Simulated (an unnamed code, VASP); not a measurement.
**In3Pt2 in VASP and in the unnamed code**

```
In Pt
1.0
     4.57226    0.00000    0.00000
    -2.28613    3.95969    0.00000
     0.00000    0.00000    5.57638
In Pt
3 2
Direct
  0.00000 0.00000 0.00000
  0.66667 0.33333 0.34967
  0.33333 0.66667 0.65033
  0.66667 0.33333 0.83717
  0.33333 0.66667 0.17180
```

Alike in both runs: task single point; functional LDA; k mesh 7 × 7 × 5; no spin polarisation.

```csv
,VASP,unnamed code
version,VASP 6.6.1,unnamed code
potentials or method,"VASP PAW LDA potentials, release 64 (In_d, Pt), cutoff 520 eV","plane waves, PAW"
occupations,"methfessel-paxton of order 1, width 0.15 eV","cold, width 0.15 eV"
valence electrons in the cell,59,75
```

|  | VASP | unnamed code | unnamed code less VASP |
| --- | --- | --- | --- |
| rms of the force components (eV/Å) | 0.148 | 0.142 | -0.0052 |

LDA's correlation is that of Perdew and Zunger in VASP and of Perdew and Wang (1992) in the unnamed code. Atom by atom the forces differ by 0.007 eV/Å (rms over components). VASP's potentials hold 59 valence electrons a cell and the unnamed code's 75, so a difference there can come from the potentials and not from the codes.

Spin-orbit coupling is off throughout.
